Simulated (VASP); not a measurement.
# BeTe4 (Pm-3m) in VASP: single point with PBE

Aim: the single point of BeTe4 with PBE.

Everything below comes from runs of VASP 6.6.1. Logs are shortened: lines on timing, memory, paths and dates and some standing lists are left out, and cuts for length are marked.

**1. The cell of the first run**

The structure is cubic, space group Pm-3m (No. 221). Conventional cell: a = 5.034 Å, b = 5.034 Å, c = 5.034 Å, α = 90.00°, β = 90.00°, γ = 90.00°. Be (site symmetry m-3m) has 6 Te at 2.52 Å within 3.3 Å. Te (site symmetry m-3m) has 12 Te at 3.56 Å and 8 Be at 4.36 Å within 4.7 Å. Within 3.3 Å of Te (site symmetry 4/mmm) lie 2 Be at 2.52 Å.

The cell was generated, and may not be a known phase.

**2. Single point, PBE**

File INCAR:

```
SYSTEM = BeTe4
  PREC = Accurate
  ENCUT = 600
  EDIFF = 1E-6
  ISMEAR = 0
  SIGMA = 0.2
  LREAL = .False.
  LASPH = .True.
  NELM = 120
  ALGO = Normal
  ISIF = 2
  LWAVE = .False.
  LCHARG = .False.
  GGA = PE
  NBANDS = 21
  GGA_COMPAT = .False.
```

File KPOINTS:

```
regular mesh
0
Gamma
  3 3 3
  0 0 0
```

File POSCAR:

```
BeTe4
1.0
    5.0335810138      0.0000000000      0.0000000000
    0.0000000000      5.0335810138      0.0000000000
    0.0000000000      0.0000000000      5.0335810138
Be Te
1 4
Direct
    0.0000000000      0.0000000000      0.0000000000
    0.5000000000      0.5000000000      0.5000000000
    0.5000000000      0.0000000000      0.0000000000
    0.0000000000      0.5000000000      0.0000000000
    0.0000000000      0.0000000000      0.5000000000
```

Potentials or basis: VASP PAW PBE potentials, release 64 (Be, Te).

The run is started by

```console
> cat potpaw_PBE.64/Be/POTCAR potpaw_PBE.64/Te/POTCAR > POTCAR
> mpirun -np 1 vasp_std > vasp.out
```

OUTCAR:

```text
SYSTEM = BeTe4
   PREC = Accurate
   ENCUT = 600
   EDIFF = 1E-6
   ISMEAR = 0
   LREAL = .False.
   LASPH = .True.
   NELM = 120
   ISIF = 2
   GGA = PE

 ion  position               nearest neighbor table
   1  0.000  0.000  0.000-   3 2.52   4 2.52   5 2.52   5 2.52   4 2.52   3 2.52
   2  0.500  0.500  0.500-   3 3.56   4 3.56   5 3.56   3 3.56   4 3.56   3 3.56   5 3.56   3 3.56
                             4 3.56   5 3.56   4 3.56   5 3.56
   3  0.500  0.000  0.000-   1 2.52   1 2.52   4 3.56   5 3.56   2 3.56   5 3.56   2 3.56   4 3.56
                             2 3.56   2 3.56   4 3.56   5 3.56   5 3.56   4 3.56
   4  0.000  0.500  0.000-   1 2.52   1 2.52   3 3.56   5 3.56   2 3.56   5 3.56   2 3.56   3 3.56
                             5 3.56   5 3.56   2 3.56   3 3.56   2 3.56   3 3.56
   5  0.000  0.000  0.500-   1 2.52   1 2.52   3 3.56   4 3.56   2 3.56   3 3.56   4 3.56   2 3.56
                             4 3.56   4 3.56   2 3.56   3 3.56   3 3.56   2 3.56

  LATTYP: Found a simple cubic cell.
 ALAT       =     5.0335810138

  Lattice vectors:

 A1 = (   5.0335810138,   0.0000000000,   0.0000000000)
 A2 = (   0.0000000000,   5.0335810138,   0.0000000000)
 A3 = (   0.0000000000,   0.0000000000,   5.0335810138)

Analysis of symmetry for initial positions (statically):
=====================================================================
 Subroutine PRICEL returns:
 Original cell was already a primitive cell.

 Routine SETGRP: Setting up the symmetry group for a
 simple cubic supercell.

 Subroutine GETGRP returns: Found 48 space group operations
 (whereof 48 operations were pure point group operations)
 out of a pool of 48 trial point group operations.

The static configuration has the point symmetry O_h .

Analysis of symmetry for dynamics (positions and initial velocities):
=====================================================================
 Subroutine PRICEL returns:
 Original cell was already a primitive cell.

 Routine SETGRP: Setting up the symmetry group for a
 simple cubic supercell.

 Subroutine GETGRP returns: Found 48 space group operations
 (whereof 48 operations were pure point group operations)
 out of a pool of 48 trial point group operations.

The dynamic configuration has the point symmetry O_h .

 Subroutine INISYM returns: Found 48 space group operations
 (whereof 48 operations are pure point group operations),
 and found     1 'primitive' translations

----------------------------------------------------------------------------------------

                                     Primitive cell

  volume of cell :     127.5355

  direct lattice vectors                    reciprocal lattice vectors
     5.033581014  0.000000000  0.000000000     0.198665721  0.000000000  0.000000000
     0.000000000  5.033581014  0.000000000     0.000000000  0.198665721  0.000000000
     0.000000000  0.000000000  5.033581014     0.000000000  0.000000000  0.198665721

  length of vectors
     5.033581014  5.033581014  5.033581014     0.198665721  0.198665721  0.198665721

  position of ions in fractional coordinates (direct lattice)
     0.000000000  0.000000000  0.000000000
     0.500000000  0.500000000  0.500000000
     0.500000000  0.000000000  0.000000000
     0.000000000  0.500000000  0.000000000
     0.000000000  0.000000000  0.500000000

  ion indices of the primitive-cell ions
   primitive index   ion index
                 1           1
                 2           2
                 3           3
                 4           4
                 5           5

----------------------------------------------------------------------------------------

 KPOINTS: regular mesh

Automatic generation of k-mesh.
 Grid dimensions read from file:
 generate k-points for:    3    3    3

 Generating k-lattice:

  Cartesian coordinates                     Fractional coordinates (reciprocal lattice)
     0.066221907  0.000000000  0.000000000     0.333333333  0.000000000  0.000000000
     0.000000000  0.066221907  0.000000000     0.000000000  0.333333333  0.000000000
     0.000000000  0.000000000  0.066221907     0.000000000  0.000000000  0.333333333

  Length of vectors
     0.066221907  0.066221907  0.066221907

  Shift w.r.t. Gamma in fractional coordinates (k-lattice)
     0.000000000  0.000000000  0.000000000

 Subroutine IBZKPT returns following result:
 ===========================================

 Found      4 irreducible k-points:

 Following reciprocal coordinates:
            Coordinates               Weight
  0.000000  0.000000  0.000000      1.000000
  0.333333  0.000000  0.000000      6.000000
  0.333333  0.333333  0.000000     12.000000
  0.333333  0.333333  0.333333      8.000000
   k-points           NKPTS =      4   k-points in BZ     NKDIM =      4   number of bands    NBANDS=     21
   number of dos      NEDOS =    301   number of ions     NIONS =      5
   total plane-waves  NPLWV =  64000
   dimension x,y,z NGX =    40 NGY =   40 NGZ =   40
   dimension x,y,z NGXF=    80 NGYF=   80 NGZF=   80
   ions per type =               1   4
   NGX,Y,Z   is equivalent  to a cutoff of  13.21, 13.21, 13.21 a.u.
   NGXF,Y,Z  is equivalent  to a cutoff of  26.42, 26.42, 26.42 a.u.
 SYSTEM =  BeTe4
   PREC   = accura    normal or accurate (medium, high low for compatibility)
   ISTART =      0    job   : 0-new  1-cont  2-samecut
   ICHARG =      2    charge: 1-file 2-atom 10-const
   ISPIN  =      1    spin polarized calculation?
   LNONCOLLINEAR =      F non collinear calculations
   LSORBIT =      F    spin-orbit coupling
   LASPH  =      T    aspherical Exc in radial PAW
   ENCUT  =  600.0 eV  44.10 Ry    6.64 a.u.  10.05 10.05 10.05*2*pi/ulx,y,z
   NELM   =    120;   NELMIN=  2; NELMDL= -5     # of ELM steps
   EDIFF  = 0.1E-05   stopping-criterion for ELM
   LREAL  =      F    real-space projection
   EDIFFG = 0.1E-04   stopping-criterion for IOM
   NSW    =      0    number of steps for IOM
   IBRION =     -1    ionic relax: 0-MD 1-quasi-New 2-CG
   NFREE  =      0    steps in history (QN), initial steepest desc. (CG)
   ISIF   =      2    stress and relaxation
   ISYM   =      2    0-nonsym 1-usesym 2-fastsym
   POTIM  = 0.5000    time-step for ionic-motion
   TEBEG  =    0.0;   TEEND  =   0.0 temperature during run
   PSTRESS=    0.0 pullay stress
   NELECT =      26.0000    total number of electrons
   NUPDOWN=      -1.0000    fix difference up-down
   EMIN   =  10.00;   EMAX   =-10.00  energy-range for DOS
   EFERMI =   0.00;   METHOD = LEGACY
   ISMEAR =     0;   SIGMA  =   0.20  broadening in eV -4-tet -1-fermi 0-gaus
   EFERMI_NEDOS =   21; number of points for ismear=-14 and -15
   IALGO  =     38    algorithm
   IMIX   =      4    mixing-type and parameters
     AMIX     =   0.40;   BMIX     =  1.00
     AMIX_MAG =   1.60;   BMIX_MAG =  1.00
  volume/ion in A,a.u.               =      25.51       172.13
  Fermi-wavevector in a.u.,A,eV,Ry     =   0.963509  1.820767 12.630950  0.928349
  Thomas-Fermi vector in A             =   2.093060
   LORBIT       =      0    0 simple, 1 ext, 2 COOP (PROOUT), +10 PAW based schemes
   GGA     = PE    functional components
   LHFCALC =     F    Hartree Fock is set to
   AEXX    =    0.0000 exact exchange contribution
   IVDW    =     0    specifies the selected vdW correction
   LEPSILON=     F    determine dielectric tensor
   LRPA    =     F    only Hartree local field effects (RPA)
 non-spin polarized calculation
 Gauss-broadening in eV      SIGMA  =   0.20
  energy-cutoff  :      600.00
  volume of cell :      127.54
 maximum number of plane-waves:      4337
   NGX = 21   NGY = 21   NGZ = 21

 number of electron      26.0000004 magnetization

 Free energy of the ion-electron system (eV)
  ---------------------------------------------------
  ext. energy  EPLUGINS =         0.00000000
  ---------------------------------------------------
  free energy    TOTEN  =       -14.63214298 eV

  energy without entropy =      -14.55641532  energy(sigma->0) =      -14.59427915

 E-fermi :   7.0657     XC(G=0):  -9.8799

 val. band max:        6.7489795706   @ k =   0.3333   0.3333   0.0000
 cond. band min:       7.1791780828   @ k =   0.3333   0.3333   0.0000
 fundamental gap:      0.4301985122
 Fermi energy:         7.0656745270

 k-point     1 :       0.0000    0.0000    0.0000
  band No.  band energies     occupation
      1      -6.3839      2.00000
      2      -3.0117      2.00000
      3      -3.0117      2.00000
      4      -2.8737      2.00000
      5       1.5723      2.00000
      6       1.5723      2.00000
[... 13 lines left out ...]
     20      11.2287      0.00000
     21      11.2287      0.00000

 k-point     2 :       0.3333    0.0000    0.0000
  band No.  band energies     occupation
      1      -5.8486      2.00000
      2      -4.2840      2.00000
      3      -2.9617      2.00000
      4      -2.8518      2.00000
      5       2.0825      2.00000
      6       2.0825      2.00000
[... 13 lines left out ...]
     20      13.1466      0.00000
     21      13.3319      0.00000

 k-point     3 :       0.3333    0.3333    0.0000
  band No.  band energies     occupation
      1      -5.3475      2.00000
      2      -4.0494      2.00000
      3      -3.8505      2.00000
      4      -3.1763      2.00000
      5       1.9596      2.00000
      6       2.5615      2.00000
[... 13 lines left out ...]
     20      13.6178      0.00000
     21      14.2138      0.00000

 k-point     4 :       0.3333    0.3333    0.3333
  band No.  band energies     occupation
      1      -4.9102      2.00000
      2      -3.9321      2.00000
      3      -3.9321      2.00000
      4      -3.4856      2.00000
      5       0.4701      2.00000
      6       2.3283      2.00000
[... 13 lines left out ...]
     20      13.1562      0.00000
     21      13.1562      0.00000

------------------------ aborting loop because EDIFF is reached ----------------------------------------

  FORCE on cell =-STRESS in cart. coord.  units (eV):
  Direction    XX          YY          ZZ          XY          YZ          ZX
  --------------------------------------------------------------------------------------
  -------------------------------------------------------------------------------------
  Total       -0.2986884     -0.2986884     -0.2986884     -0.0000000     -0.0000000     -0.0000000
  in kB       -3.7523014     -3.7523014     -3.7523014     -0.0000000     -0.0000000     -0.0000000
  external PRESSURE =      -3.7523014 kB  Pullay stress =       0.0000000 kB

 VOLUME and BASIS-vectors are now :
 -----------------------------------------------------------------------------
  energy-cutoff  :      600.00
  volume of cell :      127.54
      direct lattice vectors                 reciprocal lattice vectors
     5.033581014  0.000000000  0.000000000     0.198665721  0.000000000  0.000000000
     0.000000000  5.033581014  0.000000000     0.000000000  0.198665721  0.000000000
     0.000000000  0.000000000  5.033581014     0.000000000  0.000000000  0.198665721

 POSITION                                       TOTAL-FORCE (eV/Angst)
 -----------------------------------------------------------------------------------
      0.00000      0.00000      0.00000         0.000000      0.000000      0.000000
      2.51679      2.51679      2.51679         0.000000      0.000000      0.000000
      2.51679      0.00000      0.00000         0.000000      0.000000      0.000000
      0.00000      2.51679      0.00000         0.000000      0.000000      0.000000
      0.00000      0.00000      2.51679         0.000000      0.000000      0.000000
 -----------------------------------------------------------------------------------
    total drift:                                0.000000      0.000000     -0.000000

  FREE ENERGIE OF THE ION-ELECTRON SYSTEM (eV)
  ---------------------------------------------------
  free  energy   TOTEN  =       -14.6321429772 eV

  energy  without entropy=      -14.5564153249  energy(sigma->0) =      -14.59427915
```

Run time: 17 s. Hardware: 1 thread of Intel Xeon (Emerald Rapids), shared host; peak memory 0.23 GiB.

Results:

- Free energy: -14.6321 eV
- Pressure: -0.4 GPa
- Band gap on the k mesh: zero (bands 13 and 14 overlap by 0.54 eV)

Caveat: the k points lie up to 0.42 Å⁻¹ apart, too coarse for converged energies and pressures of a metal; semilocal functionals underestimate gaps, and a narrow one can read as zero; spin-orbit coupling is left out, which moves the levels of the heavy elements.

The gap in the log of VASP goes by the Fermi energy; the results here count the filled bands.